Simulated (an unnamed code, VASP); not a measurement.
Rh in VASP and in the unnamed code

```
Rh
1.0
     2.69001    0.00000    0.00000
    -1.34501    2.32962    0.00000
     0.00000    0.00000    4.56134
Rh
2
Cartesian
  1.3450 0.7765 3.4210
  0.0000 1.5531 1.1403
```

Change from the starting cell: strain -0.015 along x and y, +0.030 along z, atoms carried along.

Alike in both runs: task single point; functional r2SCAN; k mesh 18 × 18 × 12; occupations gaussian, width 0.15 eV; no spin polarisation.

|  | VASP | unnamed code |
| --- | --- | --- |
| version | VASP 6.6.1 | unnamed code |
| potentials or method | VASP PAW PBE potentials, release 64 (Rh_pv) | scalar-relativistic, plane waves, PAW |
| plane-wave cutoff (eV) | 520 | 500 |
| valence electrons in the cell | 30 | 34 |

VASP gave:

```
gap on the k mesh at the Fermi level (eV)                     : none
pressure (GPa)                                                : -7.9
traceless stress, the component that is largest in VASP (GPa) : -7.56
```

Estimate the unnamed code's values.

gap on the k mesh at the Fermi level (eV): none; pressure (GPa): -9.0; traceless stress, the component that is largest in VASP (GPa): -7.42.

VASP's potentials were made for PBE, not for r2SCAN. A gap of «none» marks a metal or a gap that the smearing closes. VASP's potentials hold 30 valence electrons a cell and the unnamed code's 34, so a difference there can come from the potentials and not from the codes.

Cost of the runs:

|  | VASP | unnamed code |
| --- | --- | --- |
| wall time | not given | 30 s |
| run on | 1 core | 1 thread |
| processor | Intel Xeon 6975P-C (Granite Rapids) | Intel Xeon at 2.5 GHz (Skylake/Cascade Lake) |
| launch command | `mpirun -np 1 vasp_std > vasp.out` | `dft run input.yaml --threads 1 --pin off --max-ram 2560MiB --backend cpu --events-out ev --progress --plain --runs-dir out` |

Each run was timed once on a host shared with other jobs, which can slow it. A time includes anything else that the run computed. The unnamed code was a development build.
